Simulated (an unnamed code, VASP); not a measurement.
BiP2 in VASP and in the unnamed code

INCAR

```
SYSTEM = BiP2
ALGO     = Normal         ! electronic algorithm
EDIFF    = 1E-6           ! SCF threshold, eV
EDIFFG   = -0.01          ! ionic threshold
ENCUT    = 600            ! plane-wave cutoff, eV
GGA      = PE             ! functional
IBRION   = 2              ! ionic algorithm
ISIF     = 3              ! what is computed and relaxed
ISMEAR   = 0              ! smearing method
LASPH    = .TRUE.         ! aspherical terms in the spheres
LCHARG   = .FALSE.        ! write CHGCAR
LREAL    = .FALSE.        ! projectors in reciprocal space
LWAVE    = .FALSE.        ! write WAVECAR
NELM     = 80             ! most SCF steps
NSW      = 100            ! ionic steps
PREC     = Accurate       ! precision mode
SIGMA    = 0.1            ! smearing width, eV
```

KPOINTS

```
k-points
0
G
  12 12 12
  0 0 0
```

File POSCAR:

```
BiP2
1.0
    0.0000000000      3.3648986570      3.3648986570
    3.3648986570      0.0000000000      3.3648986570
    3.3648986570      3.3648986570      0.0000000000
Bi P
1 2
Direct
    0.0000000000      0.0000000000      0.0000000000
    0.2500000000      0.2500000000      0.2500000000
    0.7500000000      0.7500000000      0.7500000000
```

Input for the unnamed code:

```yaml
crystal:
  lattice:
    - [0.0, 3.364898657, 3.364898657]
    - [3.364898657, 0.0, 3.364898657]
    - [3.364898657, 3.364898657, 0.0]
  atoms:
    - { symbol: Bi, position: [0.0, 0.0, 0.0] }
    - { symbol: P, position: [0.25, 0.25, 0.25] }
    - { symbol: P, position: [0.75, 0.75, 0.75] }
basis:
  ecutwfc: 420
kpoints:
  mp_grid: { grid: [12, 12, 12] }
hamiltonian:
  xc: pbe
scf:
  occupations: { method: gaussian, width: 0.1 }
output:
  forces: true
  stress: true
  eigenvalues: true
relax:
  adjacent_minimum: "off"
  f_tol: 0.01
  max_steps: 80
  cell: { stress_tol: 0.05 }
```

Alike in both runs: task relaxation of cell and atoms; functional PBE; k mesh 12 × 12 × 12; occupations gaussian, width 0.1 eV; no spin polarisation.

|  | VASP | unnamed code |
| --- | --- | --- |
| version | VASP 6.6.1 | unnamed code |
| potentials or method | VASP PAW PBE potentials, release 64 (Bi_d, P) | scalar-relativistic, plane waves, PAW |
| plane-wave cutoff (eV) | 600 | 420 |
| valence electrons in the cell | 25 | 25 |

```csv
,VASP,unnamed code,unnamed code less VASP
"gap on the k mesh at the Fermi level, each at its own relaxed structure (eV)",none,none,-
relaxed volume (Å³/atom),25.35,25.35,+0.001
relaxed length of the cell vector where the two differ most in proportion (Å),4.755,4.755,0.0000
```

A gap of «none» marks a metal or a gap that the smearing closes.

Neither program's run includes spin-orbit coupling.

How long it took:

|  | VASP | unnamed code |
| --- | --- | --- |
| wall time | not given | 21 s |
| run on | 1 core | 1 thread |
| processor | Intel Xeon 6975P-C (Granite Rapids) | Arm Neoverse V1 |
| launch command | `mpirun -np 1 vasp_std > vasp.out` | `dft run input.yaml --threads 1 --pin off --max-ram 2560MiB --backend cpu --events-out ev --progress --plain --runs-dir out` |

Each time is that of a single run on a shared host, so it is rough. The unnamed code's time covers its whole relaxation, of 3 steps. The unnamed code was a development build. These times show the scale of the cost.
